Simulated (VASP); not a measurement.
# TiN in VASP: single point with PBE

Aim: the single point of TiN with PBE.

Program: VASP 6.6.1. These are calculated values, not measurements. Logs are shortened: lines on timing, memory, paths and dates and some standing lists are left out, and cuts for length are marked.

### 1 The cell of the first run

The cell holds a slab with vacuum, 16 atoms: a = 6.266 Å, b = 6.266 Å, c = 25.231 Å, α = 90.00°, β = 90.00°, γ = 120.00°.

### 2 Single point, PBE

INCAR

```
SYSTEM = TiN
PREC     = Accurate       ! precision mode
ENCUT    = 520            ! plane-wave cutoff, eV
EDIFF    = 1E-6           ! SCF threshold, eV
ISMEAR   = 1              ! smearing method
SIGMA    = 0.1            ! smearing width, eV
LREAL    = .FALSE.        ! projectors in reciprocal space
LASPH    = .TRUE.         ! aspherical terms in the spheres
NELM     = 120            ! most SCF steps
ALGO     = Normal         ! electronic algorithm
ISIF     = 2              ! what is computed and relaxed
LWAVE    = .FALSE.        ! write WAVECAR
LCHARG   = .FALSE.        ! write CHGCAR
LDIPOL   = .TRUE.       
IDIPOL   = 3            
DIPOL    = 0.5 0.5 0.683
GGA      = PE             ! functional
NBANDS   = 82             ! bands
GGA_COMPAT= .FALSE.      
NELMDL   = -8
```

KPOINTS

```
Automatic mesh
0
G
  6 6 1
  0 0 0
```

POSCAR

```
TiN
1.0
    0.0000000292      6.2656420363      0.0000000000
   -5.4262051890     -3.1328209929      0.0000000000
    0.0000000000      0.0000000000     25.2309384208
Ti N
8 8
Direct
    0.6666666667      0.0000000000      0.6119900841
    0.6748400863      0.4978309495      0.6177145637
    0.1563241965     -0.0081734197      0.6177145637
    0.1688357172      0.5103424702      0.6177145637
   -0.0001345166      0.1672030016      0.7164563289
    0.0000000000      0.6666666667      0.7192747345
    0.4994636650      0.1659958152      0.7164563289
    0.5006708515      0.6668011832      0.7164563289
    0.8308378964      0.3343058726      0.6545158630
    0.8368013095      0.8358287703      0.6545158630
    0.3333333333      0.3333333333      0.6526092632
    0.3323607941      0.8298653572      0.6545158630
    0.1678680792      0.4983892519      0.7443040682
    0.1682774147      0.0028121606      0.7443040682
    0.6638545060      0.4987985874      0.7443040682
    0.6666666667      0.0000000000      0.7429704928
```

Potentials or basis: VASP PAW PBE potentials, release 64 (Ti_sv, N).

Run with:

```bash
$ cat potpaw_PBE.64/Ti_sv/POTCAR potpaw_PBE.64/N/POTCAR > POTCAR
$ mpirun -np 1 vasp_std > vasp.out
```

OUTCAR:

```text
SYSTEM = TiN
   PREC = Accurate
   ENCUT = 520
   EDIFF = 1E-6
   ISMEAR = 1
   LREAL = .FALSE.
   LASPH = .TRUE.
   NELM = 120
   ISIF = 2
   GGA = PE
   NELMDL = -8

 ion  position               nearest neighbor table
   1  0.667  0.000  0.612-  10 2.11   9 2.11  12 2.11
   2  0.675  0.498  0.618-   9 1.97  11 2.05  10 2.06
   3  0.156  0.992  0.618-  10 1.97  11 2.05  12 2.06
   4  0.169  0.510  0.618-  12 1.97  11 2.05   9 2.06
   5  1.000  0.167  0.716-  16 1.93  13 1.93  14 1.94
   6  0.000  0.667  0.719-  14 1.93  15 1.93  13 1.93
[... 8 lines left out ...]
  15  0.664  0.499  0.744-   8 1.93   6 1.93   7 1.94
  16  0.667  0.000  0.743-   5 1.93   8 1.93   7 1.93

  LATTYP: Found a hexagonal cell.
 ALAT       =     6.2656420363
 C/A-ratio  =     4.0268719909

  Lattice vectors:

 A1 = (   0.0000000292,   6.2656420363,   0.0000000000)
 A2 = (  -5.4262051890,  -3.1328209929,   0.0000000000)
 A3 = (   0.0000000000,   0.0000000000,  25.2309384208)

Analysis of symmetry for initial positions (statically):
=====================================================================
 Subroutine PRICEL returns:
 Original cell was already a primitive cell.

 Routine SETGRP: Setting up the symmetry group for a
 hexagonal supercell.

 Subroutine GETGRP returns: Found  3 space group operations
 (whereof  1 operations were pure point group operations)
 out of a pool of 24 trial point group operations.

The static configuration has the point symmetry C_1 .
 The point group associated with its full space group is C_3 .

Analysis of symmetry for dynamics (positions and initial velocities):
=====================================================================
 Subroutine PRICEL returns:
 Original cell was already a primitive cell.

 Routine SETGRP: Setting up the symmetry group for a
 hexagonal supercell.

 Subroutine GETGRP returns: Found  3 space group operations
 (whereof  1 operations were pure point group operations)
 out of a pool of 24 trial point group operations.

The dynamic configuration has the point symmetry C_1 .
[... 116 lines left out ...]
   NFREE  =      0    steps in history (QN), initial steepest desc. (CG)
   ISIF   =      2    stress and relaxation
   ISYM   =      2    0-nonsym 1-usesym 2-fastsym
   POTIM  = 0.5000    time-step for ionic-motion
   TEBEG  =    0.0;   TEEND  =   0.0 temperature during run
   PSTRESS=    0.0 pullay stress
   NELECT =     136.0000    total number of electrons
   NUPDOWN=      -1.0000    fix difference up-down
   EMIN   =  10.00;   EMAX   =-10.00  energy-range for DOS
   EFERMI =   0.00;   METHOD = LEGACY
   ISMEAR =     1;   SIGMA  =   0.10  broadening in eV -4-tet -1-fermi 0-gaus
   EFERMI_NEDOS =   21; number of points for ismear=-14 and -15
   IALGO  =     38    algorithm
   IMIX   =      4    mixing-type and parameters
     AMIX     =   0.40;   BMIX     =  1.00
     AMIX_MAG =   1.60;   BMIX_MAG =  1.00
  volume/ion in A,a.u.               =      53.61       361.80
  Fermi-wavevector in a.u.,A,eV,Ry     =   0.886046  1.674383 10.681618  0.785077
  Thomas-Fermi vector in A             =   2.007160
   LORBIT       =      0    0 simple, 1 ext, 2 COOP (PROOUT), +10 PAW based schemes
   GGA     = PE    functional components
   LHFCALC =     F    Hartree Fock is set to
   AEXX    =    0.0000 exact exchange contribution
   IVDW    =     0    specifies the selected vdW correction
   LEPSILON=     F    determine dielectric tensor
   LRPA    =     F    only Hartree local field effects (RPA)
 non-spin polarized calculation
 Methfessel and Paxton  Order N= 1 SIGMA  =   0.10
  energy-cutoff  :      520.00
  volume of cell :      857.82
 maximum number of plane-waves:     23148
 NGX is ok and might be reduce to    48
   NGX = 23   NGY = 23   NGZ = 93

 dipolmoment           0.000000      0.000000     -0.547282 electrons x Angstroem

 number of electron     136.0000016 magnetization

 dipolmoment           0.000000      0.000000      0.201750 electrons x Angstroem

 Free energy of the ion-electron system (eV)
  ---------------------------------------------------
  ext. energy  EPLUGINS =         0.00000000
  ---------------------------------------------------
  free energy    TOTEN  =      -143.10537226 eV

  energy without entropy =     -143.12506476  energy(sigma->0) =     -143.11193643

 E-fermi :  -2.1584     XC(G=0):  -3.2228

 val. band max:       -2.1689834075   @ k =   0.0000   0.0000   0.0000
 cond. band min:      -2.1394519452   @ k =   0.3333   0.3333   0.0000
 fundamental gap:      0.0295314623
 Fermi energy:        -2.1584076394

 k-point     1 :       0.0000    0.0000    0.0000
  band No.  band energies     occupation
      1     -59.8892      2.00000
      2     -59.8526      2.00000
      3     -59.8447      2.00000
      4     -59.8447      2.00000
      5     -59.7196      2.00000
      6     -59.6090      2.00000
[... 653 lines left out ...]
     79      -0.9082     -0.00000
     80      -0.8430     -0.00000
 [bands above 80 left out]

------------------------ aborting loop because EDIFF is reached ----------------------------------------

 vacuum level on the upper side and lower side of the slab       (xc-potential included)         0.386        -0.647

  FORCE on cell =-STRESS in cart. coord.  units (eV):
  Direction    XX          YY          ZZ          XY          YZ          ZX
  --------------------------------------------------------------------------------------
  -------------------------------------------------------------------------------------
  Total      -10.9438413    -10.9438413     -3.9681833      0.0000002      0.0000000      0.0000000
  in kB      -20.4402015    -20.4402015     -7.4115171      0.0000004      0.0000000      0.0000000
  external PRESSURE =     -16.0973067 kB  Pullay stress =       0.0000000 kB

 VOLUME and BASIS-vectors are now :
 -----------------------------------------------------------------------------
  energy-cutoff  :      520.00
  volume of cell :      857.82
      direct lattice vectors                 reciprocal lattice vectors
     0.000000029  6.265642036  0.000000000    -0.092145428  0.159600564  0.000000000
    -5.426205189 -3.132820993  0.000000000    -0.184290857  0.000000001  0.000000000
     0.000000000  0.000000000 25.230938421     0.000000000  0.000000000  0.039633881

 POSITION                                       TOTAL-FORCE (eV/Angst)
 -----------------------------------------------------------------------------------
      0.00000      4.17709     15.44108         0.000000     -0.000000      1.611921
     -2.70133      2.66869     15.58552        -0.190453     -0.451811      0.856076
     -5.38185     -2.12774     15.58552        -0.296053      0.390843      0.856076
     -2.76922     -0.54095     15.58552         0.486506      0.060968      0.856076
     -0.90728      5.74098     18.07687         0.080045     -0.075038     -0.122565
     -3.61747     -2.08855     18.14798         0.000000      0.000000     -0.141866
[... 8 lines left out ...]
     -2.70658      2.59683     18.77949        -0.019703      0.082581      0.073081
      0.00000      4.17709     18.74584         0.000000      0.000000      0.249149
 -----------------------------------------------------------------------------------
    total drift:                                0.000004      0.000001      0.001644

  FREE ENERGIE OF THE ION-ELECTRON SYSTEM (eV)
  ---------------------------------------------------
  free  energy   TOTEN  =      -143.1053722604 eV

  energy  without entropy=     -143.1250647580  energy(sigma->0) =     -143.11193643

 vacuum level on the upper side and lower side of the slab         3.385         2.326
```

stdout:

```text
POSCAR found type information on POSCAR TiN
 POSCAR found :  2 types and      16 ions
 scaLAPACK will be used
 LDA part: xc-table for (Slater+PW92), standard interpolation
 POSCAR, INCAR and KPOINTS ok, starting setup
 FFT: planning ... GRIDC
 FFT: planning ... GRID_SOFT
 FFT: planning ... GRID
 WAVECAR not read
 entering main loop
```

Run time: 73 min. Hardware: 1 thread of Intel Xeon 8259CL, shared host; peak memory 1.1 GiB.

What came out:

| Item | Value |
| --- | --- |
| Free energy | -143.1054 eV |
| Largest force | 1.612 eV/Å |
| Band gap on the k mesh | 0.03 eV (least direct gap 0.10 eV) |

Forces on the atoms (eV/Å):
```
Ti   0.000  0.000  1.612
Ti  -0.190 -0.452  0.856
Ti  -0.296  0.391  0.856
Ti   0.487  0.061  0.856
Ti   0.080 -0.075 -0.123
Ti   0.000  0.000 -0.142
Ti   0.025  0.107 -0.123
Ti  -0.105 -0.032 -0.123
N    0.254  0.338 -1.044
N    0.166 -0.389 -1.044
N    0.000  0.000 -1.008
N   -0.420  0.051 -1.044
N   -0.062 -0.058  0.073
N    0.081 -0.024  0.073
N   -0.020  0.083  0.073
N    0.000  0.000  0.249
```
